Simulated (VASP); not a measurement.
# CaS: single point with PBE

The system is CaS.

```
Ca S
1.0
     0.00000    2.84300    2.84300
     2.84300    0.00000    2.84300
     2.84300    2.84300    0.00000
Ca S
1 1
Direct
  0.00000 0.00000 0.00000
  0.50000 0.50000 0.50000
```

```json
{"Program": "VASP 6.6.1", "Task": "single point", "Functional": "PBE", "Potentials or basis": "VASP PAW PBE potentials, release 64 (Ca_sv, S)", "Cutoff": "500 eV", "k mesh": "6 × 6 × 6", "Occupations": "fermi-dirac, width 0.05 eV", "Spin": "no spin polarisation"}
```

```
Pressure               : 1.0 GPa
Band gap on the k mesh : 2.35 eV (least direct gap 3.16 eV)
```

Levels at points of the mesh, in eV from the valence-band top:
```csv
k point,band 5,band 6,band 7,band 8,band 9,band 10,band 11,band 12
"(0.00, 0.00, 0.00)",-11.34,0.00,0.00,0.00,4.16,4.16,4.16,4.18
"(0.50, 0.00, 0.00)",-10.52,-3.11,-1.17,-1.17,5.23,6.08,6.21,6.21
"(0.50, 0.50, 0.00)",-10.71,-2.29,-0.81,-0.81,2.35,5.61,6.04,6.80
```

It took 31 s on 1 thread of Intel Xeon 8259CL, on a shared host, peak memory 0.16 GiB.

A k mesh can miss the band edges. A hybrid or GW would open this gap; PBE tends to underestimate it.
